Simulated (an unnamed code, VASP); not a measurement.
## LiBPt: VASP beside the unnamed code

Contents of INCAR:

```
PREC     = Accurate       # precision mode
ENCUT    = 600            # plane-wave cutoff, eV
EDIFF    = 1E-6           # SCF threshold, eV
ISMEAR   = 0              # smearing method
SIGMA    = 0.1            # smearing width, eV
LREAL    = False          # projectors in reciprocal space
LASPH    = True           # aspherical terms in the spheres
NELM     = 80             # most SCF steps
ALGO     = Fast           # electronic algorithm
ISIF     = 3              # what is computed and relaxed
LWAVE    = False          # write WAVECAR
LCHARG   = False          # write CHGCAR
GGA      = PE             # functional
IBRION   = 2              # ionic algorithm
NSW      = 90             # ionic steps
EDIFFG   = -0.04          # ionic threshold
```

KPOINTS

```
Automatic mesh
0
Gamma
  6 6 6
```

POSCAR

```
LiBPt
1.0
    3.5257738900      0.0000000000      0.0000000000
   -1.7628869500      3.0534097600      0.0000000000
    0.0000000000      0.0000000000      3.4421702900
Li B Pt
1 1 1
Direct
    0.0000000000      0.0000000000      0.0000000000
    0.6666666700      0.3333333300      0.5000000000
    0.3333333300      0.6666666700      0.5000000000
```

Input for the unnamed code:

```yaml
crystal:
  lattice:
    - [3.52577389, 0.0, 0.0]
    - [-1.76288695, 3.05340976, 0.0]
    - [0.0, 0.0, 3.44217029]
  atoms:
    - { symbol: Li, position: [0.0, 0.0, 0.0] }
    - { symbol: B, position: [0.66666667, 0.33333333, 0.5] }
    - { symbol: Pt, position: [0.33333333, 0.66666667, 0.5] }
basis:
  ecutwfc: 420
kpoints:
  mp_grid: { grid: [6, 6, 6] }
hamiltonian:
  xc: pbe
scf:
  occupations: { method: gaussian, width: 0.1 }
  lower_state_search: "off"
output:
  forces: true
  stress: true
  eigenvalues: true
relax:
  adjacent_minimum: "off"
  f_tol: 0.04
  max_steps: 70
  cell: { stress_tol: 0.4 }
```

Change from the starting cell: species swapped into the TbCuSi type (P-6m2, No. 187).

Alike in both runs: task relaxation of cell and atoms; functional PBE; k mesh 6 × 6 × 6; occupations gaussian, width 0.1 eV; no spin polarisation.

```csv
,VASP,unnamed code
version,VASP 6.6.1,unnamed code
potentials or method,"VASP PAW PBE potentials, release 64 (Li_sv, B, Pt), cutoff 600 eV","scalar-relativistic, plane waves, PAW"
valence electrons in the cell,16,24
```

```tsv
	VASP	unnamed code	unnamed code less VASP
gap on the k mesh at the Fermi level, each at its own relaxed structure (eV)	none	none	-
relaxed volume (Å³/atom)	14.22	14.18	-0.038
relaxed cell length with the largest relative difference (Å)	4.030	4.024	-0.0055
```

A gap of «none» marks a metal or a gap that the smearing closes. VASP's potentials hold 16 valence electrons a cell and the unnamed code's 24, so a difference there can come from the potentials and not from the codes.

Neither program's run includes spin-orbit coupling. Noted on VASP's run: the cutoff is short for stress, so the pressure is rough; the volume moved by over 15 %.

Run times:

|  | VASP | unnamed code |
| --- | --- | --- |
| wall time | not given | 15 s |
| run on | 1 core | 1 thread |
| processor | Intel Xeon 8259CL | Intel Xeon 6975P-C (Granite Rapids) |
| launch command | `mpirun -np 1 vasp_std > vasp.out` | `dft run input.yaml --threads 1 --pin off --max-ram 2560MiB --backend cpu --events-out ev --progress --plain --runs-dir out` |

Each run was timed once on a shared host, so it is rough. The unnamed code's time covers its whole relaxation, of 9 steps. The unnamed code was a development build. These times show the scale of the cost.
